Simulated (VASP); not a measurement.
# RaTe (P-6m2) in VASP: a series of runs

Runs on RaTe. Level: PBEsol. Tasks: single point.

All numbers are computed with VASP 6.6.1; they aren't measurements. Logs are shortened: lines on timing, memory, paths and dates and some standing lists are left out, and cuts for length are marked.

## (1) The cell of the first run

The structure is hexagonal, space group P-6m2 (No. 187). Conventional cell: a = 4.812 Å, b = 4.812 Å, c = 4.423 Å, α = 90.00°, β = 90.00°, γ = 120.00°. Within 4.9 Å of Ra (site symmetry -6m2) lie 6 Te at 3.55 Å and 8 Ra at 4.42 to 4.81 Å. Te (site symmetry -6m2) has 6 Ra at 3.55 Å and 8 Te at 4.42 to 4.81 Å within 4.9 Å.

## (2) Single point, PBEsol (44.35 Å³/atom)

Contents of INCAR:

```
SYSTEM = RaTe
PREC = Accurate
ENCUT = 500
EDIFF = 1E-6
ISMEAR = 0
SIGMA = 0.05
LREAL = .FALSE.
LASPH = .TRUE.
NELM = 120
ALGO = Normal
ISIF = 2
LWAVE = .FALSE.
LCHARG = .TRUE.
GGA = PS
LELF = .TRUE.
LVHAR = .TRUE.
NBANDS = 15
GGA_COMPAT = .FALSE.
```

Contents of KPOINTS:

```
Automatic mesh
0
G
  6 6 6
  0 0 0
```

Contents of POSCAR:

```
RaTe
1.0
    4.8121751931      0.0000000000      0.0000000000
   -2.4060875966      4.1674659647      0.0000000000
    0.0000000000      0.0000000000      4.4232049059
Ra Te
1 1
Direct
    0.0000000000      0.0000000000      0.0000000000
    0.6666666667      0.3333333333      0.5000000000
```

Potentials or basis: VASP PAW PBE potentials, release 64 (Ra_sv, Te).

Command:

```bash
$ cat potpaw_PBE.64/Ra_sv/POTCAR potpaw_PBE.64/Te/POTCAR > POTCAR
$ mpirun -np 1 vasp_std > vasp.out
```

OUTCAR:

```text
SYSTEM = RaTe
   PREC = Accurate
   ENCUT = 500
   EDIFF = 1E-6
   ISMEAR = 0
   LREAL = .FALSE.
   LASPH = .TRUE.
   NELM = 120
   ISIF = 2
   GGA = PS

 ion  position               nearest neighbor table
   1  0.000  0.000  0.000-   2 3.55   2 3.55   2 3.55   2 3.55   2 3.55   2 3.55
   2  0.667  0.333  0.500-   1 3.55   1 3.55   1 3.55   1 3.55   1 3.55   1 3.55

  LATTYP: Found a hexagonal cell.
 ALAT       =     4.8121751931
 C/A-ratio  =     0.9191695498

  Lattice vectors:

 A1 = (   4.8121751931,   0.0000000000,   0.0000000000)
 A2 = (  -2.4060875966,   4.1674659647,   0.0000000000)
 A3 = (   0.0000000000,   0.0000000000,   4.4232049059)

Analysis of symmetry for initial positions (statically):
=====================================================================
 Subroutine PRICEL returns:
 Original cell was already a primitive cell.

 Routine SETGRP: Setting up the symmetry group for a
 hexagonal supercell.

 Subroutine GETGRP returns: Found 12 space group operations
 (whereof 12 operations were pure point group operations)
 out of a pool of 24 trial point group operations.

The static configuration has the point symmetry D_3h.

Analysis of symmetry for dynamics (positions and initial velocities):
=====================================================================
 Subroutine PRICEL returns:
 Original cell was already a primitive cell.

 Routine SETGRP: Setting up the symmetry group for a
 hexagonal supercell.

 Subroutine GETGRP returns: Found 12 space group operations
 (whereof 12 operations were pure point group operations)
 out of a pool of 24 trial point group operations.

The dynamic configuration has the point symmetry D_3h.

 Subroutine INISYM returns: Found 12 space group operations
 (whereof 12 operations are pure point group operations),
 and found     1 'primitive' translations

----------------------------------------------------------------------------------------

                                     Primitive cell

  volume of cell :      88.7055

  direct lattice vectors                    reciprocal lattice vectors
     4.812175193  0.000000000  0.000000000     0.207806233  0.119976985  0.000000000
    -2.406087597  4.167465965  0.000000000     0.000000000  0.239953969  0.000000000
     0.000000000  0.000000000  4.423204906     0.000000000  0.000000000  0.226080415

  length of vectors
     4.812175193  4.812175193  4.423204906     0.239953969  0.239953969  0.226080415

  position of ions in fractional coordinates (direct lattice)
     0.000000000  0.000000000  0.000000000
     0.666666667  0.333333333  0.500000000

  ion indices of the primitive-cell ions
   primitive index   ion index
                 1           1
                 2           2

----------------------------------------------------------------------------------------

 KPOINTS: Automatic mesh

Automatic generation of k-mesh.
 Grid dimensions read from file:
 generate k-points for:    6    6    6

 Generating k-lattice:

  Cartesian coordinates                     Fractional coordinates (reciprocal lattice)
     0.034634372  0.019996164  0.000000000     0.166666667  0.000000000  0.000000000
     0.000000000  0.039992328  0.000000000     0.000000000  0.166666667  0.000000000
     0.000000000  0.000000000  0.037680069     0.000000000  0.000000000  0.166666667

  Length of vectors
     0.039992328  0.039992328  0.037680069

  Shift w.r.t. Gamma in fractional coordinates (k-lattice)
     0.000000000  0.000000000  0.000000000

 Subroutine IBZKPT returns following result:
 ===========================================

 Found     28 irreducible k-points:

 Following reciprocal coordinates:
            Coordinates               Weight
  0.000000  0.000000  0.000000      1.000000
  0.166667 -0.000000  0.000000      6.000000
  0.333333  0.000000  0.000000      6.000000
  0.500000  0.000000  0.000000      3.000000
  0.166667  0.166667  0.000000      6.000000
  0.333333  0.166667  0.000000     12.000000
[... 16 lines left out ...]
  0.166667 -0.000000  0.500000      6.000000
  0.333333  0.000000  0.500000      6.000000
 [... further k-points ...]
   k-points           NKPTS =     28   k-points in BZ     NKDIM =     28   number of bands    NBANDS=     15
   number of dos      NEDOS =    301   number of ions     NIONS =      2
   total plane-waves  NPLWV =  41472
   dimension x,y,z NGX =    36 NGY =   36 NGZ =   32
   dimension x,y,z NGXF=    72 NGYF=   72 NGZF=   64
   ions per type =               1   1
   NGX,Y,Z   is equivalent  to a cutoff of  12.44, 12.44, 12.03 a.u.
   NGXF,Y,Z  is equivalent  to a cutoff of  24.87, 24.87, 24.05 a.u.
 SYSTEM =  RaTe
   PREC   = accura    normal or accurate (medium, high low for compatibility)
   ISTART =      0    job   : 0-new  1-cont  2-samecut
   ICHARG =      2    charge: 1-file 2-atom 10-const
   ISPIN  =      1    spin polarized calculation?
   LNONCOLLINEAR =      F non collinear calculations
   LSORBIT =      F    spin-orbit coupling
   LASPH  =      T    aspherical Exc in radial PAW
   ENCUT  =  500.0 eV  36.75 Ry    6.06 a.u.   8.77  8.77  8.06*2*pi/ulx,y,z
   NELM   =    120;   NELMIN=  2; NELMDL= -5     # of ELM steps
   EDIFF  = 0.1E-05   stopping-criterion for ELM
   LREAL  =      F    real-space projection
   EDIFFG = 0.1E-04   stopping-criterion for IOM
   NSW    =      0    number of steps for IOM
   IBRION =     -1    ionic relax: 0-MD 1-quasi-New 2-CG
   NFREE  =      0    steps in history (QN), initial steepest desc. (CG)
   ISIF   =      2    stress and relaxation
   ISYM   =      2    0-nonsym 1-usesym 2-fastsym
   POTIM  = 0.5000    time-step for ionic-motion
   TEBEG  =    0.0;   TEEND  =   0.0 temperature during run
   PSTRESS=    0.0 pullay stress
   NELECT =      16.0000    total number of electrons
   NUPDOWN=      -1.0000    fix difference up-down
   EMIN   =  10.00;   EMAX   =-10.00  energy-range for DOS
[... 5 lines left out ...]
     AMIX     =   0.40;   BMIX     =  1.00
     AMIX_MAG =   1.60;   BMIX_MAG =  1.00
  volume/ion in A,a.u.               =      44.35       299.31
  Fermi-wavevector in a.u.,A,eV,Ry     =   0.924978  1.747955 11.640926  0.855584
  Thomas-Fermi vector in A             =   2.050782
   LORBIT       =      0    0 simple, 1 ext, 2 COOP (PROOUT), +10 PAW based schemes
   GGA     = PS    functional components
   LHFCALC =     F    Hartree Fock is set to
   AEXX    =    0.0000 exact exchange contribution
   IVDW    =     0    specifies the selected vdW correction
   LEPSILON=     F    determine dielectric tensor
   LRPA    =     F    only Hartree local field effects (RPA)
 non-spin polarized calculation
 Gauss-broadening in eV      SIGMA  =   0.05
  energy-cutoff  :      500.00
  volume of cell :       88.71
 maximum number of plane-waves:      2272
 NGX is ok and might be reduce to    36
   NGX = 17   NGY = 17   NGZ = 17

 number of electron      16.0000000 magnetization

 Free energy of the ion-electron system (eV)
  ---------------------------------------------------
  ext. energy  EPLUGINS =         0.00000000
  ---------------------------------------------------
  free energy    TOTEN  =        -8.20153045 eV

  energy without entropy =       -8.20153045  energy(sigma->0) =       -8.20153045

 E-fermi :   3.5915     XC(G=0):  -8.5522

 val. band max:        3.3377754614   @ k =   0.0000   0.0000   0.0000
 cond. band min:       4.7580051951   @ k =   0.0000   0.0000   0.0000
 fundamental gap:      1.4202297337
 Fermi energy:         3.5915286094

 k-point     1 :       0.0000    0.0000    0.0000
  band No.  band energies     occupation
      1     -25.8793      2.00000
      2      -7.5780      2.00000
      3      -7.5780      2.00000
      4      -7.4815      2.00000
      5      -6.5235      2.00000
      6       2.5801      2.00000
      7       2.5801      2.00000
      8       3.3378      2.00000
      9       4.7580      0.00000
     10       5.2979      0.00000
     11       8.0937      0.00000
     12       8.0937      0.00000
     13       8.9108      0.00000
     14       8.9108      0.00000
     15       9.4964      0.00000

 k-point     2 :       0.1667   -0.0000    0.0000
  band No.  band energies     occupation
      1     -25.8765      2.00000
      2      -7.8527      2.00000
      3      -7.6033      2.00000
      4      -7.4632      2.00000
      5      -6.2091      2.00000
      6       1.9662      2.00000
      7       2.6602      2.00000
      8       3.1550      2.00000
      9       5.0534      0.00000
     10       6.2410      0.00000
     11       7.2384      0.00000
     12       8.1474      0.00000
     13       8.7149      0.00000
     14       9.0656      0.00000
     15      10.2819      0.00000

 k-point     3 :       0.3333    0.0000    0.0000
  band No.  band energies     occupation
      1     -25.8708      2.00000
      2      -8.2093      2.00000
      3      -7.6531      2.00000
      4      -7.4261      2.00000
      5      -5.7689      2.00000
      6       1.2319      2.00000
      7       2.8024      2.00000
      8       2.8319      2.00000
      9       5.2013      0.00000
     10       6.9417      0.00000
     11       7.9637      0.00000
     12       8.4172      0.00000
     13       8.5966      0.00000
     14       8.9204      0.00000
     15      10.6639      0.00000
[... 343 lines left out ...]
 k-point    23 :       0.1667   -0.0000    0.5000
  band No.  band energies     occupation
      1     -25.8600      2.00000
      2      -8.3889      2.00000
      3      -7.6097      2.00000
      4      -7.5291      2.00000
      5      -5.4405      2.00000
      6       0.7650      2.00000
      7       2.5271      2.00000
      8       2.5336      2.00000
      9       5.8691      0.00000
     10       6.9751      0.00000
     11       6.9941      0.00000
     12       7.8581      0.00000
     13       8.8083      0.00000
     14       9.2542      0.00000
     15      10.6728      0.00000

 k-point    24 :       0.3333    0.0000    0.5000
  band No.  band energies     occupation
      1     -25.8548      2.00000
      2      -8.1516      2.00000
      3      -7.7968      2.00000
      4      -7.5677      2.00000
      5      -5.8024      2.00000
      6       1.3112      2.00000
      7       2.1567      2.00000
      8       2.2352      2.00000
      9       5.6512      0.00000
     10       7.2386      0.00000
     11       8.0434      0.00000
     12       9.1497      0.00000
     13      10.1021      0.00000
     14      10.2164      0.00000
     15      10.7612      0.00000

 [... further k-points ...]

------------------------ aborting loop because EDIFF is reached ----------------------------------------

  FORCE on cell =-STRESS in cart. coord.  units (eV):
  Direction    XX          YY          ZZ          XY          YZ          ZX
  --------------------------------------------------------------------------------------
  -------------------------------------------------------------------------------------
  Total        0.3263265      0.3263265      0.4018177     -0.0000000     -0.0000000      0.0000000
  in kB        5.8940308      5.8940308      7.2575340     -0.0000000     -0.0000000      0.0000000
  external PRESSURE =       6.3485319 kB  Pullay stress =       0.0000000 kB

 VOLUME and BASIS-vectors are now :
 -----------------------------------------------------------------------------
  energy-cutoff  :      500.00
  volume of cell :       88.71
      direct lattice vectors                 reciprocal lattice vectors
     4.812175193  0.000000000  0.000000000     0.207806233  0.119976985  0.000000000
    -2.406087597  4.167465965  0.000000000     0.000000000  0.239953969  0.000000000
     0.000000000  0.000000000  4.423204906     0.000000000  0.000000000  0.226080415

 POSITION                                       TOTAL-FORCE (eV/Angst)
 -----------------------------------------------------------------------------------
      0.00000      0.00000      0.00000         0.000000      0.000000      0.000000
      2.40609      1.38916      2.21160         0.000000     -0.000000      0.000000
 -----------------------------------------------------------------------------------
    total drift:                               -0.000000      0.000000     -0.000000

  FREE ENERGIE OF THE ION-ELECTRON SYSTEM (eV)
  ---------------------------------------------------
  free  energy   TOTEN  =        -8.2015304523 eV

  energy  without entropy=       -8.2015304523  energy(sigma->0) =       -8.20153045
```

It took 51 s on 1 thread of Intel Xeon 8259CL, shared host; peak memory 0.22 GiB.

Results:

| Item | Value |
| --- | --- |
| Free energy | -8.2015 eV |
| Pressure | 0.6 GPa |
| Band gap on the k mesh | 1.42 eV |

Stress tensor (GPa, compression positive):
```
0.59 0.00 0.00
0.00 0.59 0.00
0.00 0.00 0.73
```

Levels at points of the mesh, in eV from the valence-band top:
```csv
k point,band 5,band 6,band 7,band 8,band 9,band 10,band 11,band 12
"(0.00, 0.00, 0.00)",-9.86,-0.76,-0.76,0.00,1.42,1.96,4.76,4.76
"(0.50, 0.00, 0.00)",-8.92,-2.38,-0.65,-0.47,1.65,4.66,4.96,5.11
"(0.00, 0.00, 0.50)",-8.61,-2.87,-0.62,-0.62,3.26,3.26,3.98,3.98
"(0.50, 0.00, 0.50)",-9.35,-1.80,-1.36,-1.23,2.62,4.21,6.00,6.02
```

Caveat: the PAW data sets were made with another functional, which shifts forces and pressure a little; spin-orbit coupling is left out, which moves the levels of the heavy elements.

## (3) Single point, PBEsol

This run uses another cell than the first one, of 45.29 Å³/atom.

Contents of INCAR:

```
  PREC = Accurate
  ENCUT = 500
  EDIFF = 1E-6
  ISMEAR = 0
  SIGMA = 0.05
  LREAL = False
  LASPH = True
  NELM = 120
  ALGO = Normal
  ISIF = 2
  LWAVE = False
  LCHARG = False
  GGA = PS
  NBANDS = 15
  GGA_COMPAT = False
```

Contents of KPOINTS:

```
regular mesh
0
Gamma
  6 6 6
```

Contents of POSCAR:

```
RaTe
1.0
    4.8458407216      0.0000000000      0.0000000000
   -2.4229203608      4.1966211676      0.0000000000
    0.0000000000      0.0000000000      4.4541492345
Ra Te
1 1
Direct
    0.0000000000      0.0000000000      0.0000000000
    0.6666666667      0.3333333333      0.5000000000
```

Potentials or basis: VASP PAW PBE potentials, release 64 (Ra_sv, Te).

Command:

```bash
$ cat potpaw_PBE.64/Ra_sv/POTCAR potpaw_PBE.64/Te/POTCAR > POTCAR
$ mpirun -np 1 vasp_std > vasp.out
```

Run time: 51 s. Hardware: 1 thread of Intel Xeon 8259CL, shared host; peak memory 0.23 GiB.

Results (log left out):

```yaml
Free_energy: -8.2053 eV
Pressure: 0.0 GPa
Band_gap_on_the_k_mesh: 1.45 eV
```

Levels at points of the mesh, in eV from the valence-band top:
```csv
k point,band 6,band 7,band 8,band 9,band 10,band 11
"(0.00, 0.00, 0.00)",-0.72,-0.72,0.00,1.45,1.95,4.73
"(0.50, 0.00, 0.00)",-2.31,-0.62,-0.46,1.69,4.60,4.93
"(0.00, 0.00, 0.50)",-2.79,-0.59,-0.59,3.28,3.28,3.99
"(0.50, 0.00, 0.50)",-1.75,-1.32,-1.18,2.61,4.18,5.93
```

Caveat: the PAW data sets were made with another functional, which shifts forces and pressure a little; spin-orbit coupling is left out, which moves the levels of the heavy elements.

## (4) Single point, PBEsol (45.11 Å³/atom)

This run uses another cell than the first one, of 45.11 Å³/atom.

Contents of INCAR:

```
PREC = Accurate
ENCUT = 500
EDIFF = 1E-6
ISMEAR = 0
SIGMA = 0.05
LREAL = False
LASPH = True
NELM = 120
ALGO = Normal
ISIF = 2
LWAVE = False
LCHARG = False
GGA = PS
NBANDS = 15
GGA_COMPAT = False
```

Contents of KPOINTS:

```
Automatic mesh
0
Gamma
  6 6 6
```

Contents of POSCAR:

```
RaTe
1.0
    4.8393709666      0.0000000000      0.0000000000
   -2.4196854833      4.1910181954      0.0000000000
    0.0000000000      0.0000000000      4.4482024327
Ra Te
1 1
Direct
    0.0000000000      0.0000000000      0.0000000000
    0.6666666667      0.3333333333      0.5000000000
```

Command:

```bash
$ cat potpaw_PBE.64/Ra_sv/POTCAR potpaw_PBE.64/Te/POTCAR > POTCAR
$ mpirun -np 1 vasp_std > vasp.out
```

It took 42 s on 1 thread of Intel Xeon 8259CL, shared host; peak memory 0.23 GiB.

Results (log left out):

* Free energy: -8.2052 eV
* Pressure: 0.1 GPa
* Band gap on the k mesh: 1.44 eV

Levels at points of the mesh, in eV from the valence-band top:
```
           k point  band 5  band 6  band 7  band 8  band 9  band 10  band 11  band 12
(0.00, 0.00, 0.00)   -9.81   -0.73   -0.73    0.00    1.44     1.95     4.74     4.74
(0.50, 0.00, 0.00)   -8.93   -2.33   -0.62   -0.46    1.68     4.61     4.94     5.07
(0.00, 0.00, 0.50)   -8.63   -2.81   -0.59   -0.59    3.27     3.27     3.99     3.99
(0.50, 0.00, 0.50)   -9.32   -1.76   -1.33   -1.19    2.61     4.18     5.95     5.96
```

Caveat: the PAW data sets were made with another functional, which shifts forces and pressure a little; spin-orbit coupling is left out, which moves the levels of the heavy elements.

## (5) Overview

| cell | gap on the mesh (eV) | pressure (GPa) |
| --- | --- | --- |
| a = 4.812, b = 4.812, c = 4.423 Å, angles 90.0, 90.0, 120.0°, 2 atoms | 1.42 | 0.6 |
| a = 4.846, b = 4.846, c = 4.454 Å, angles 90.0, 90.0, 120.0°, 2 atoms | 1.45 | 0.0 |
| a = 4.839, b = 4.839, c = 4.448 Å, angles 90.0, 90.0, 120.0°, 2 atoms | 1.44 | 0.1 |

Alike in all rows: task single point; level PBEsol; potentials or basis VASP PAW PBE potentials, release 64 (Ra_sv, Te); no spin polarisation; k mesh 6 × 6 × 6; cutoff (eV) 500; smearing gaussian 0.05 eV.

Caveats: the PAW data sets were made with another functional, which shifts forces and pressure a little; spin-orbit coupling is left out, which moves the levels of the heavy elements.

Absolute energies hang on the potentials; compare differences alone.
